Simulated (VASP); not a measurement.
# Ge (Fd-3m) in VASP: single point with PBEsol

Aim: the single point of Ge with PBEsol.

All numbers are computed with VASP 6.6.1; they aren't measurements. Logs are shortened: lines on timing, memory, paths and dates and some standing lists are left out, and cuts for length are marked.

**1. The cell of the first run**

It takes space group Fd-3m (No. 227, cubic). Conventional cell: a = 5.676 Å, b = 5.676 Å, c = 5.676 Å, α = 90.00°, β = 90.00°, γ = 90.00°. Ge (site symmetry -43m) has 4 Ge at 2.46 Å within 3.2 Å.

**2. Single point, PBEsol**

The input, INCAR:

```
ALGO     = Normal         # electronic algorithm
EDIFF    = 1E-6           # SCF threshold, eV
ENCUT    = 500            # plane-wave cutoff, eV
GGA      = PS             # functional
GGA_COMPAT= False        
ISIF     = 2              # what is computed and relaxed
ISMEAR   = 0              # smearing method
LASPH    = True           # aspherical terms in the spheres
LCHARG   = False          # write CHGCAR
LREAL    = False          # projectors in reciprocal space
LWAVE    = False          # write WAVECAR
NBANDS   = 21             # bands
NELM     = 120            # most SCF steps
PREC     = Accurate       # precision mode
SIGMA    = 0.1            # smearing width, eV
```

The input, KPOINTS:

```
k-points
0
Gamma
  12 12 12
```

The input, POSCAR:

```
Ge
1.0
    0.0000000000      2.8378882709      2.8378882709
    2.8378882709      0.0000000000      2.8378882709
    2.8378882709      2.8378882709      0.0000000000
Ge
2
Direct
    0.0000000000      0.0000000000      0.0000000000
    0.2500000000      0.2500000000      0.2500000000
```

Potentials or basis: VASP PAW PBE potentials, release 64 (Ge_d).

On the command line:

```
$ cat potpaw_PBE.64/Ge_d/POTCAR > POTCAR
$ mpirun -np 1 vasp_std > vasp.out
```

OUTCAR:

```text
EDIFF = 1E-6
   ENCUT = 500
   GGA = PS
   ISIF = 2
   ISMEAR = 0
   LASPH = True
   LREAL = False
   NELM = 120
   PREC = Accurate

 ion  position               nearest neighbor table
   1  0.000  0.000  0.000-   2 2.46   2 2.46   2 2.46   2 2.46
   2  0.250  0.250  0.250-   1 2.46   1 2.46   1 2.46   1 2.46

  LATTYP: Found a face centered cubic cell.
 ALAT       =     5.6757765418

  Lattice vectors:

 A1 = (   0.0000000000,   2.8378882709,   2.8378882709)
 A2 = (   2.8378882709,   0.0000000000,   2.8378882709)
 A3 = (   2.8378882709,   2.8378882709,   0.0000000000)

Analysis of symmetry for initial positions (statically):
=====================================================================
 Subroutine PRICEL returns:
 Original cell was already a primitive cell.

 Routine SETGRP: Setting up the symmetry group for a
 face centered cubic supercell.

 Subroutine GETGRP returns: Found 48 space group operations
 (whereof 24 operations were pure point group operations)
 out of a pool of 48 trial point group operations.

The static configuration has the point symmetry T_d .
 The point group associated with its full space group is O_h .

Analysis of symmetry for dynamics (positions and initial velocities):
=====================================================================
 Subroutine PRICEL returns:
 Original cell was already a primitive cell.

 Routine SETGRP: Setting up the symmetry group for a
 face centered cubic supercell.

 Subroutine GETGRP returns: Found 48 space group operations
 (whereof 24 operations were pure point group operations)
 out of a pool of 48 trial point group operations.

The dynamic configuration has the point symmetry T_d .
 The point group associated with its full space group is O_h .

 Subroutine INISYM returns: Found 48 space group operations
 (whereof 24 operations are pure point group operations),
 and found     1 'primitive' translations

----------------------------------------------------------------------------------------

                                     Primitive cell

  volume of cell :      45.7105

  direct lattice vectors                    reciprocal lattice vectors
     0.000000000  2.837888271  2.837888271    -0.176187345  0.176187345  0.176187345
     2.837888271  0.000000000  2.837888271     0.176187345 -0.176187345  0.176187345
     2.837888271  2.837888271  0.000000000     0.176187345  0.176187345 -0.176187345

  length of vectors
     4.013380081  4.013380081  4.013380081     0.305165433  0.305165433  0.305165433

[... 79 lines left out ...]
   NELM   =    120;   NELMIN=  2; NELMDL= -5     # of ELM steps
   EDIFF  = 0.1E-05   stopping-criterion for ELM
   LREAL  =      F    real-space projection
   EDIFFG = 0.1E-04   stopping-criterion for IOM
   NSW    =      0    number of steps for IOM
   IBRION =     -1    ionic relax: 0-MD 1-quasi-New 2-CG
   NFREE  =      0    steps in history (QN), initial steepest desc. (CG)
   ISIF   =      2    stress and relaxation
   ISYM   =      2    0-nonsym 1-usesym 2-fastsym
   POTIM  = 0.5000    time-step for ionic-motion
   TEBEG  =    0.0;   TEEND  =   0.0 temperature during run
   PSTRESS=    0.0 pullay stress
   NELECT =      28.0000    total number of electrons
   NUPDOWN=      -1.0000    fix difference up-down
   EMIN   =  10.00;   EMAX   =-10.00  energy-range for DOS
   EFERMI =   0.00;   METHOD = LEGACY
   ISMEAR =     0;   SIGMA  =   0.10  broadening in eV -4-tet -1-fermi 0-gaus
   EFERMI_NEDOS =   21; number of points for ismear=-14 and -15
   IALGO  =     38    algorithm
   IMIX   =      4    mixing-type and parameters
     AMIX     =   0.40;   BMIX     =  1.00
     AMIX_MAG =   1.60;   BMIX_MAG =  1.00
  volume/ion in A,a.u.               =      22.86       154.23
  Fermi-wavevector in a.u.,A,eV,Ry     =   1.390344  2.627369 26.300823  1.933056
  Thomas-Fermi vector in A             =   2.514288
   LORBIT       =      0    0 simple, 1 ext, 2 COOP (PROOUT), +10 PAW based schemes
   GGA     = PS    functional components
   LHFCALC =     F    Hartree Fock is set to
   AEXX    =    0.0000 exact exchange contribution
   IVDW    =     0    specifies the selected vdW correction
   LEPSILON=     F    determine dielectric tensor
   LRPA    =     F    only Hartree local field effects (RPA)
 non-spin polarized calculation
 Gauss-broadening in eV      SIGMA  =   0.10
  energy-cutoff  :      500.00
  volume of cell :       45.71
 maximum number of plane-waves:      1211
 NGX is ok and might be reduce to    30

 number of electron      28.0000014 magnetization

 Free energy of the ion-electron system (eV)
  ---------------------------------------------------
  ext. energy  EPLUGINS =         0.00000000
  ---------------------------------------------------
  free energy    TOTEN  =        -9.87352218 eV

  energy without entropy =       -9.87327041  energy(sigma->0) =       -9.87339630

 E-fermi :   4.7778     XC(G=0): -10.0838

 val. band max:        4.7690529090   @ k =   0.0000   0.0000   0.0000
 cond. band min:       4.8628672810   @ k =   0.5000   0.0000   0.0000
 fundamental gap:      0.0938143720
 Fermi energy:         4.7777962004

 k-point     1 :       0.0000    0.0000    0.0000
  band No.  band energies     occupation
      1     -19.9800      2.00000
      2     -19.9800      2.00000
      3     -19.9800      2.00000
      4     -19.9441      2.00000
      5     -19.9441      2.00000
      6     -19.7371      2.00000
[... 565 lines left out ...]
     20      14.3691      0.00000
     21      14.9439      0.00000

 [... further k-points ...]

------------------------ aborting loop because EDIFF is reached ----------------------------------------

  FORCE on cell =-STRESS in cart. coord.  units (eV):
  Direction    XX          YY          ZZ          XY          YZ          ZX
  --------------------------------------------------------------------------------------
  -------------------------------------------------------------------------------------
  Total       -0.1381508     -0.1381508     -0.1381508      0.0000000      0.0000000     -0.0000000
  in kB       -4.8422603     -4.8422603     -4.8422603      0.0000000      0.0000000     -0.0000000
  external PRESSURE =      -4.8422603 kB  Pullay stress =       0.0000000 kB

 VOLUME and BASIS-vectors are now :
 -----------------------------------------------------------------------------
  energy-cutoff  :      500.00
  volume of cell :       45.71
      direct lattice vectors                 reciprocal lattice vectors
     0.000000000  2.837888271  2.837888271    -0.176187345  0.176187345  0.176187345
     2.837888271  0.000000000  2.837888271     0.176187345 -0.176187345  0.176187345
     2.837888271  2.837888271  0.000000000     0.176187345  0.176187345 -0.176187345

 POSITION                                       TOTAL-FORCE (eV/Angst)
 -----------------------------------------------------------------------------------
      0.00000      0.00000      0.00000         0.000000      0.000000      0.000000
      1.41894      1.41894      1.41894        -0.000000     -0.000000     -0.000000
 -----------------------------------------------------------------------------------
    total drift:                                0.000000      0.000000      0.000000

  FREE ENERGIE OF THE ION-ELECTRON SYSTEM (eV)
  ---------------------------------------------------
  free  energy   TOTEN  =        -9.8735221823 eV

  energy  without entropy=       -9.8732704095  energy(sigma->0) =       -9.87339630
```

OSZICAR:

```text
N       E                     dE             d eps       ncg     rms          rms(c)
DAV:   1     0.185022207478E+03    0.18502E+03   -0.14200E+04  3382   0.353E+03
DAV:   2     0.170420992950E+02   -0.16798E+03   -0.16287E+03  3029   0.607E+02
DAV:   3    -0.914917329007E+01   -0.26191E+02   -0.26041E+02  3524   0.141E+02
DAV:   4    -0.100071519480E+02   -0.85798E+00   -0.85759E+00  3364   0.297E+01
DAV:   5    -0.100214697494E+02   -0.14318E-01   -0.14318E-01  3464   0.426E+00    0.321E+00
DAV:   6    -0.992071042310E+01    0.10076E+00   -0.34599E-02  4059   0.225E+00    0.183E+00
DAV:   7    -0.987243089616E+01    0.48280E-01   -0.57821E-02  3302   0.243E+00    0.158E-01
DAV:   8    -0.987343605718E+01   -0.10052E-02   -0.69650E-03  3438   0.119E+00    0.463E-02
DAV:   9    -0.987350223526E+01   -0.66178E-04   -0.30679E-04  3889   0.291E-01    0.135E-02
DAV:  10    -0.987352151459E+01   -0.19279E-04   -0.26938E-05  3349   0.452E-02    0.524E-03
DAV:  11    -0.987352218230E+01   -0.66771E-06   -0.69496E-06  4160   0.439E-02
   1 F= -.98735222E+01 E0= -.98733963E+01  d E =-.251773E-03
```

Run time: 34 s. Hardware: 1 thread of Intel Xeon 8481C, shared host; peak memory 0.2 GiB.

What came out:

| Property | Result |
| --- | --- |
| Free energy | -9.8735 eV |
| Pressure | -0.5 GPa |
| Band gap on the k mesh | zero (filled and empty bands touch) |

Levels at points of the mesh, in eV from the Fermi level:
```tsv
k point	band 10	band 11	band 12	band 13	band 14	band 15	band 16	band 17	band 18	band 19
(0.00, 0.00, 0.00)	-24.50	-12.73	-0.10	-0.01	-0.01	-0.01	2.52	2.52	2.52	6.19
(0.50, 0.00, 0.00)	-24.48	-10.66	-7.59	-1.40	-1.40	0.09	3.70	3.70	6.95	10.36
(0.50, 0.50, 0.00)	-24.46	-8.87	-8.87	-3.06	-3.06	0.67	0.67	9.40	9.40	11.41
```

Caveat: semilocal functionals underestimate gaps, and a narrow one can read as zero; the PAW data sets were made with another functional, which shifts forces and pressure a little.

The gap in the log of VASP goes by the Fermi energy; the results here count the filled bands.